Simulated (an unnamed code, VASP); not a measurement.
## Two plane-wave programs on InGaN2

```
In Ga N
1.0
     3.39929    0.00000    0.00000
    -1.69964    2.94387    0.00000
     0.00000    0.00000    5.55161
In Ga N
1 1 2
Direct
  0.00000 0.00000 0.99840
  0.66667 0.33333 0.49536
  0.66667 0.33333 0.14562
  0.00000 0.00000 0.60222
```

Alike in both runs: task relaxation of cell and atoms; functional PBEsol; k mesh 12 × 12 × 6; occupations gaussian, width 0.01 eV; no spin polarisation.

|  | VASP | unnamed code |
| --- | --- | --- |
| version | VASP 6.6.1 | unnamed code |
| potentials or method | VASP PAW PBE potentials, release 64 (In_d, Ga_d, N) | scalar-relativistic, plane waves, PAW |
| plane-wave cutoff (eV) | 600 | 420 |
| valence electrons in the cell | 36 | 36 |

|  | VASP | unnamed code | unnamed code less VASP |
| --- | --- | --- | --- |
| gap on the k mesh at the Fermi level, each at its own relaxed structure (eV) | 0.31 | 0.31 | +0.004 |
| relaxed volume (Å³/atom) | 13.39 | 13.39 | +0.004 |
| relaxed length of the cell vector where the two differ most in proportion (Å) | 3.353 | 3.354 | +0.0004 |

VASP's potentials were made for PBE, not for PBEsol.

Run times:

|  | VASP | unnamed code |
| --- | --- | --- |
| wall time | not given | 53 s |
| run on | 1 core | 2 threads |
| processor | Intel Xeon 8259CL | Arm Neoverse V1 |
| launch command | `mpirun -np 1 vasp_std > vasp.out` | `dft run input.yaml --threads 2 --pin off --max-ram 5120MiB --backend cpu --events-out ev --progress --plain --runs-dir out` |

Each run was timed once on a host shared with other jobs, which can slow it. The unnamed code's time covers its whole relaxation, of 7 steps. The unnamed code was a development build. These times show the scale of the cost.
